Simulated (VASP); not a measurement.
BaO:

```xyz
2
Lattice="0.0000 2.7500 2.7500 2.7500 0.0000 2.7500 2.7500 2.7500 0.0000" Properties=species:S:1:pos:R:3 pbc="T T T"
Ba    0.0000    0.0000    0.0000
O     2.7500    2.7500    2.7500
```

Base run:

```yaml
Program: VASP 6.6.1
Functional: PBEsol
Potentials_or_basis: VASP PAW PBE potentials, release 64 (Ba_sv, O)
Cutoff: 600 eV
k_mesh: 6 × 6 × 6
Occupations: fermi-dirac, width 0.05 eV
Spin: no spin polarisation
```

Its results: band gap on the k mesh 1.79 eV, direct; pressure 1.4 GPa.

**Question.** The run is repeated on the same cell with these changes: functional from PBEsol to PBE. What comes out?

**Answer.** Band gap on the k mesh 1.90 eV, direct; pressure 4.8 GPa.

PBE binds less tightly than PBEsol, so the same cell stands under more pressure.

Caveats: spin-orbit coupling is left out, which moves the levels of the heavy elements; the PAW data sets were made with another functional, which shifts forces and pressure a little (some runs).

A k mesh can miss the band edges.

Wall time of the runs with 2 atoms in the input: PBEsol single point, 16 s on one MPI rank of Intel Xeon 8259CL; PBE single point, 17 s on one MPI rank of Intel Xeon Platinum 8375C (Ice Lake). This isn't a like-for-like benchmark. The hosts were shared with other jobs, which can slow a run.
